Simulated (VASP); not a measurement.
# Hg (Fd-3m) in VASP: further runs

Hg is run at these levels: PBE; tasks: single point.

Program: VASP 6.6.1. These are calculated values, not measurements. Logs are shortened: lines on timing, memory, paths and dates and some standing lists are left out, and cuts for length are marked.

### Step 1. The cell of the first run

It takes space group Fd-3m (No. 227, cubic). The conventional cell has a = 5.716 Å, b = 5.716 Å, c = 5.716 Å, α = 90.00°, β = 90.00°, γ = 90.00°. Within 3.3 Å of Hg (site symmetry -43m) lie 4 Hg at 2.48 Å.

### Step 2. Single point, PBE

File INCAR:

```
SYSTEM = Hg
ALGO = Normal ; EDIFF = 1E-6
ENCUT = 520 ; GGA = PE
ISIF = 2 ; ISMEAR = -1
LASPH = .True. ; LCHARG = .False.
LREAL = .False. ; LWAVE = .False.
NBANDS = 19 ; NELM = 100
PREC = Accurate ; SIGMA = 0.05
```

File KPOINTS:

```
k-points
0
Gamma
  12 12 12
  0 0 0
```

File POSCAR:

```
Hg
1.0
    0.0000000000      2.8582037187      2.8582037187
    2.8582037187      0.0000000000      2.8582037187
    2.8582037187      2.8582037187      0.0000000000
Hg
2
Direct
   -0.1250000000     -0.1250000000     -0.1250000000
    0.1250000000      0.1250000000      0.1250000000
```

Potentials or basis: VASP PAW PBE potentials, release 64 (Hg).

Started as:

```console
cat potpaw_PBE.64/Hg/POTCAR > POTCAR
mpirun -np 1 vasp_std > vasp.out
```

OUTCAR:

```text
SYSTEM = Hg
   EDIFF = 1E-6
   ENCUT = 520
   GGA = PE
   ISIF = 2
   ISMEAR = -1
   LASPH = .True.
   LREAL = .False.
   NELM = 100
   PREC = Accurate

 ion  position               nearest neighbor table
   1  0.875  0.875  0.875-   2 2.48   2 2.48   2 2.48   2 2.48
   2  0.125  0.125  0.125-   1 2.48   1 2.48   1 2.48   1 2.48

  LATTYP: Found a face centered cubic cell.
 ALAT       =     5.7164074374

  Lattice vectors:

 A1 = (   0.0000000000,   2.8582037187,   2.8582037187)
 A2 = (   2.8582037187,   0.0000000000,   2.8582037187)
 A3 = (   2.8582037187,   2.8582037187,   0.0000000000)

Analysis of symmetry for initial positions (statically):
=====================================================================
 Subroutine PRICEL returns:
 Original cell was already a primitive cell.

 Routine SETGRP: Setting up the symmetry group for a
 face centered cubic supercell.

 Subroutine GETGRP returns: Found 48 space group operations
 (whereof 12 operations were pure point group operations)
 out of a pool of 48 trial point group operations.

The static configuration has the point symmetry D_3d.
 The point group associated with its full space group is O_h .

Analysis of symmetry for dynamics (positions and initial velocities):
=====================================================================
 Subroutine PRICEL returns:
 Original cell was already a primitive cell.

 Routine SETGRP: Setting up the symmetry group for a
 face centered cubic supercell.

 Subroutine GETGRP returns: Found 48 space group operations
 (whereof 12 operations were pure point group operations)
 out of a pool of 48 trial point group operations.

The dynamic configuration has the point symmetry D_3d.
 The point group associated with its full space group is O_h .

 Subroutine INISYM returns: Found 48 space group operations
 (whereof 12 operations are pure point group operations),
 and found     1 'primitive' translations

----------------------------------------------------------------------------------------

                                     Primitive cell

  volume of cell :      46.6992

  direct lattice vectors                    reciprocal lattice vectors
     0.000000000  2.858203719  2.858203719    -0.174935046  0.174935046  0.174935046
     2.858203719  0.000000000  2.858203719     0.174935046 -0.174935046  0.174935046
     2.858203719  2.858203719  0.000000000     0.174935046  0.174935046 -0.174935046

  length of vectors
     4.042110463  4.042110463  4.042110463     0.302996388  0.302996388  0.302996388

  position of ions in fractional coordinates (direct lattice)
     0.875000000  0.875000000  0.875000000
     0.125000000  0.125000000  0.125000000

  ion indices of the primitive-cell ions
   primitive index   ion index
                 1           1
                 2           2

----------------------------------------------------------------------------------------

 KPOINTS: k-points

Automatic generation of k-mesh.
 Grid dimensions read from file:
 generate k-points for:   12   12   12

 Generating k-lattice:

  Cartesian coordinates                     Fractional coordinates (reciprocal lattice)
    -0.014577921  0.014577921  0.014577921     0.083333333  0.000000000  0.000000000
     0.014577921 -0.014577921  0.014577921     0.000000000  0.083333333  0.000000000
     0.014577921  0.014577921 -0.014577921     0.000000000  0.000000000  0.083333333

  Length of vectors
     0.025249699  0.025249699  0.025249699

  Shift w.r.t. Gamma in fractional coordinates (k-lattice)
     0.000000000  0.000000000  0.000000000

 Subroutine IBZKPT returns following result:
 ===========================================

 Found     72 irreducible k-points:

 Following reciprocal coordinates:
            Coordinates               Weight
  0.000000  0.000000  0.000000      1.000000
  0.083333  0.000000  0.000000      8.000000
  0.166667  0.000000  0.000000      8.000000
  0.250000  0.000000  0.000000      8.000000
  0.333333  0.000000  0.000000      8.000000
  0.416667  0.000000  0.000000      8.000000
[... 16 lines left out ...]
  0.500000  0.166667  0.000000     24.000000
 -0.416667  0.166667  0.000000     24.000000
 [... further k-points ...]
   k-points           NKPTS =     72   k-points in BZ     NKDIM =     72   number of bands    NBANDS=     19
   number of dos      NEDOS =    301   number of ions     NIONS =      2
   total plane-waves  NPLWV =  27000
   dimension x,y,z NGX =    30 NGY =   30 NGZ =   30
   dimension x,y,z NGXF=    60 NGYF=   60 NGZF=   60
   ions per type =               2
   NGX,Y,Z   is equivalent  to a cutoff of  12.34, 12.34, 12.34 a.u.
   NGXF,Y,Z  is equivalent  to a cutoff of  24.68, 24.68, 24.68 a.u.
 SYSTEM =  Hg
   PREC   = accura    normal or accurate (medium, high low for compatibility)
   ISTART =      0    job   : 0-new  1-cont  2-samecut
   ICHARG =      2    charge: 1-file 2-atom 10-const
   ISPIN  =      1    spin polarized calculation?
   LNONCOLLINEAR =      F non collinear calculations
   LSORBIT =      F    spin-orbit coupling
   LASPH  =      T    aspherical Exc in radial PAW
   ENCUT  =  520.0 eV  38.22 Ry    6.18 a.u.   7.52  7.52  7.52*2*pi/ulx,y,z
   NELM   =    100;   NELMIN=  2; NELMDL= -5     # of ELM steps
   EDIFF  = 0.1E-05   stopping-criterion for ELM
   LREAL  =      F    real-space projection
   EDIFFG = 0.1E-04   stopping-criterion for IOM
   NSW    =      0    number of steps for IOM
   IBRION =     -1    ionic relax: 0-MD 1-quasi-New 2-CG
   NFREE  =      0    steps in history (QN), initial steepest desc. (CG)
   ISIF   =      2    stress and relaxation
   ISYM   =      2    0-nonsym 1-usesym 2-fastsym
   POTIM  = 0.5000    time-step for ionic-motion
   TEBEG  =    0.0;   TEEND  =   0.0 temperature during run
   PSTRESS=    0.0 pullay stress
   NELECT =      24.0000    total number of electrons
   NUPDOWN=      -1.0000    fix difference up-down
   EMIN   =  10.00;   EMAX   =-10.00  energy-range for DOS
   EFERMI =   0.00;   METHOD = LEGACY
   ISMEAR =    -1;   SIGMA  =   0.05  broadening in eV -4-tet -1-fermi 0-gaus
   EFERMI_NEDOS =   21; number of points for ismear=-14 and -15
   IALGO  =     38    algorithm
   IMIX   =      4    mixing-type and parameters
     AMIX     =   0.40;   BMIX     =  1.00
     AMIX_MAG =   1.60;   BMIX_MAG =  1.00
  volume/ion in A,a.u.               =      23.35       157.57
  Fermi-wavevector in a.u.,A,eV,Ry     =   1.311320  2.478036 23.396041  1.719561
  Thomas-Fermi vector in A             =   2.441790
   LORBIT       =      0    0 simple, 1 ext, 2 COOP (PROOUT), +10 PAW based schemes
   GGA     = PE    functional components
[... 5 lines left out ...]
 non-spin polarized calculation
  energy-cutoff  :      520.00
  volume of cell :       46.70
 maximum number of plane-waves:      1283
   NGX = 15   NGY = 15   NGZ = 15

 number of electron      23.9999996 magnetization

 Free energy of the ion-electron system (eV)
  ---------------------------------------------------
  ext. energy  EPLUGINS =         0.00000000
  ---------------------------------------------------
  free energy    TOTEN  =         2.30698848 eV

  energy without entropy =        2.31607554  energy(sigma->0) =        2.31153201

 E-fermi :   3.3628     XC(G=0): -10.6061

 val. band max:        3.3374818838   @ k =  -0.3333   0.3333   0.1667
 cond. band min:       3.3693140931   @ k =  -0.4167   0.4167   0.1667
 fundamental gap:      0.0318322093
 Fermi energy:         3.3627698697

 k-point     1 :       0.0000    0.0000    0.0000
  band No.  band energies     occupation
      1      -6.9531      2.00000
      2      -6.0837      2.00000
      3      -6.0837      2.00000
      4      -6.0837      2.00000
      5      -6.0584      2.00000
      6      -6.0584      2.00000
[... 11 lines left out ...]
     18      12.1246      0.00000
     19      12.1246      0.00000

 k-point     2 :       0.0833    0.0000    0.0000
  band No.  band energies     occupation
      1      -6.8651      2.00000
      2      -6.2058      2.00000
      3      -6.2058      2.00000
      4      -6.0877      2.00000
      5      -5.9099      2.00000
      6      -5.9099      2.00000
[... 11 lines left out ...]
     18      12.6992      0.00000
     19      13.7948      0.00000

 k-point     3 :       0.1667    0.0000    0.0000
  band No.  band energies     occupation
      1      -6.6274      2.00000
      2      -6.2925      2.00000
      3      -6.2925      2.00000
      4      -6.0953      2.00000
      5      -5.7590      2.00000
      6      -5.7590      2.00000
[... 11 lines left out ...]
     18      13.3562      0.00000
     19      13.3974      0.00000

 k-point     4 :       0.2500    0.0000    0.0000
  band No.  band energies     occupation
      1      -6.3364      2.00000
      2      -6.3249      2.00000
      3      -6.3249      2.00000
      4      -6.0872      2.00000
      5      -5.6625      2.00000
      6      -5.6625      2.00000
[... 11 lines left out ...]
     18      13.4410      0.00000
     19      14.3063      0.00000

 k-point     5 :       0.3333    0.0000    0.0000
  band No.  band energies     occupation
      1      -6.3088      2.00000
      2      -6.3088      2.00000
      3      -6.1875      2.00000
      4      -5.9937      2.00000
      5      -5.6468      2.00000
      6      -5.6468      2.00000
[... 11 lines left out ...]
     18      13.2698      0.00000
     19      15.9133      0.00000
[... 334 lines left out ...]
      2      -6.1897      2.00000
      3      -6.1894      2.00000
      4      -5.9852      2.00000
      5      -5.6299      2.00000
      6      -5.2894      2.00000
[... 11 lines left out ...]
     18      15.3869      0.00000
     19      15.4126      0.00000

 k-point    22 :       0.4167    0.1667    0.0000
  band No.  band energies     occupation
      1      -6.5250      2.00000
      2      -6.2226      2.00000
      3      -6.1803      2.00000
      4      -5.8366      2.00000
      5      -5.5498      2.00000
      6      -5.3072      2.00000
[... 11 lines left out ...]
     18      15.0377      0.00000
     19      15.3833      0.00000

 k-point    23 :       0.5000    0.1667    0.0000
  band No.  band energies     occupation
      1      -6.5166      2.00000
      2      -6.2771      2.00000
      3      -6.1217      2.00000
      4      -5.7761      2.00000
      5      -5.4649      2.00000
      6      -5.4166      2.00000
[... 11 lines left out ...]
     18      14.9431      0.00000
     19      15.6325      0.00000

 k-point    24 :      -0.4167    0.1667    0.0000
  band No.  band energies     occupation
      1      -6.4944      2.00000
      2      -6.3525      2.00000
      3      -6.0339      2.00000
      4      -5.7700      2.00000
      5      -5.5630      2.00000
      6      -5.3642      2.00000
[... 11 lines left out ...]
     18      15.7802      0.00000
     19      16.6519      0.00000

 [... further k-points ...]

------------------------ aborting loop because EDIFF is reached ----------------------------------------

  FORCE on cell =-STRESS in cart. coord.  units (eV):
  Direction    XX          YY          ZZ          XY          YZ          ZX
  --------------------------------------------------------------------------------------
  -------------------------------------------------------------------------------------
  Total       12.3177313     12.3177313     12.3177313     -0.0000000     -0.0000000      0.0000000
  in kB      422.6022195    422.6022195    422.6022195     -0.0000000     -0.0000000      0.0000000
  external PRESSURE =     422.6022195 kB  Pullay stress =       0.0000000 kB

 VOLUME and BASIS-vectors are now :
 -----------------------------------------------------------------------------
  energy-cutoff  :      520.00
  volume of cell :       46.70
      direct lattice vectors                 reciprocal lattice vectors
     0.000000000  2.858203719  2.858203719    -0.174935046  0.174935046  0.174935046
     2.858203719  0.000000000  2.858203719     0.174935046 -0.174935046  0.174935046
     2.858203719  2.858203719  0.000000000     0.174935046  0.174935046 -0.174935046

 POSITION                                       TOTAL-FORCE (eV/Angst)
 -----------------------------------------------------------------------------------
      5.00186      5.00186      5.00186        -0.000000     -0.000000     -0.000000
      0.71455      0.71455      0.71455         0.000000      0.000000      0.000000
 -----------------------------------------------------------------------------------
    total drift:                               -0.000000      0.000000      0.000000

  FREE ENERGIE OF THE ION-ELECTRON SYSTEM (eV)
  ---------------------------------------------------
  free  energy   TOTEN  =         2.3069884752 eV

  energy  without entropy=        2.3160755387  energy(sigma->0) =        2.31153201
```

Run time: 1.7 min. Hardware: 1 thread of Intel Xeon Platinum 8275CL at 3.00GHz (Skylake/Cascade Lake), shared host; peak memory 0.2 GiB.

Results:

- Free energy: 2.3070 eV
- Pressure: 42.3 GPa
- Band gap on the k mesh: zero (bands 12 and 13 overlap by 7.98 eV)

Caveat: the cell stands under pressure; spin-orbit coupling is left out, which moves the levels of the heavy elements.

### Step 3. Single point, PBE

File INCAR:

```
PREC = Accurate
ENCUT = 520
EDIFF = 1E-6
ISMEAR = -1
SIGMA = 0.05
LREAL = F
LASPH = T
NELM = 100
ALGO = Normal
ISIF = 2
LWAVE = F
LCHARG = F
GGA = PE
NBANDS = 19
```

File KPOINTS:

```
regular mesh
0
Gamma
  12 12 12
```

File POSCAR:

```
Hg
1.0
    0.0000000000      2.8585862510      2.8585862510
    2.8585862510      0.0000000000      2.8585862510
    2.8585862510      2.8585862510      0.0000000000
Hg
2
Direct
   -0.1250000000     -0.1250000000     -0.1250000000
    0.1250000000      0.1250000000      0.1250000000
```

Potentials or basis: VASP PAW PBE potentials, release 64 (Hg).

Started as:

```console
cat potpaw_PBE.64/Hg/POTCAR > POTCAR
mpirun -np 1 vasp_std > vasp.out
```

It took 67 s on 1 thread of Intel Xeon Platinum 8275CL at 3.00GHz (Skylake/Cascade Lake), shared host; peak memory 0.2 GiB.

It converged, with:

- Free energy: 2.3020 eV
- Pressure: 42.2 GPa
- Band gap on the k mesh: zero (bands 12 and 13 overlap by 7.97 eV)

Levels at points of the mesh, in eV from the Fermi level:
```tsv
k point	band 10	band 11	band 12	band 13	band 14	band 15
(0.00, 0.00, 0.00)	-6.13	-6.13	7.13	7.70	7.70	7.70
(0.50, 0.00, 0.00)	-6.24	-4.53	-4.31	4.42	4.42	7.06
(0.50, 0.50, 0.00)	-6.04	-3.48	-3.48	0.94	0.94	5.76
```

Caveat: the cell stands under pressure; spin-orbit coupling is left out, which moves the levels of the heavy elements.

The gap in the log of VASP goes by the Fermi energy; the results here count the filled bands.